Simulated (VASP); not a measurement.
Wanted: the native input for a VASP 6.6.1 run.

```
Task                   : single point
Functional             : LDA
Potentials or basis    : VASP PAW LDA potentials, release 64 (Ti_sv, S)
Cutoff                 : 500 eV
k mesh                 : 9 × 9 × 5
Occupations            : fermi-dirac, width 0.05 eV
Spin                   : no spin polarisation
Dipole correction      : no
Further INCAR settings : ALGO = Normal; EDIFF = 1e-06; NBANDS = 19
```

The structure of TiS2 lies in POSCAR:

```
TiS2
1.0
    3.4120000000      0.0000000000      0.0000000000
   -1.7060000000      2.9548786777      0.0000000000
    0.0000000000      0.0000000000      5.6950000000
Ti S
1 2
Direct
    0.0000000000      0.0000000000      0.0000000000
    0.6666666667      0.3333333333      0.7500000000
    0.3333333333      0.6666666667      0.2500000000
```

The input as run:

INCAR

```
PREC = Accurate ; ENCUT = 500
EDIFF = 1E-6 ; ISMEAR = -1
SIGMA = 0.05 ; LREAL = F
LASPH = T ; NELM = 120
ALGO = Normal ; ISIF = 2
LWAVE = F ; LCHARG = F
GGA = CA ; NBANDS = 19
GGA_COMPAT = F
```

KPOINTS

```
regular mesh
0
Gamma
  9 9 5
```

Potentials or basis: VASP PAW LDA potentials, release 64 (Ti_sv, S).

The run is started by

```sh
$ cat potpaw_LDA.64/Ti_sv/POTCAR potpaw_LDA.64/S/POTCAR > POTCAR
$ mpirun -np 1 vasp_std > vasp.out
```

It gave:

```
Pressure               : -6.2 GPa
Largest force          : 0.413 eV/Å
Band gap on the k mesh : zero (band 12 reaches 5.36 eV, above the bottom of band 13 at 5.16 eV)
```

It took 56 s on 1 thread of Intel Xeon 6975P-C, with other jobs on the host, peak memory 0.18 GiB.
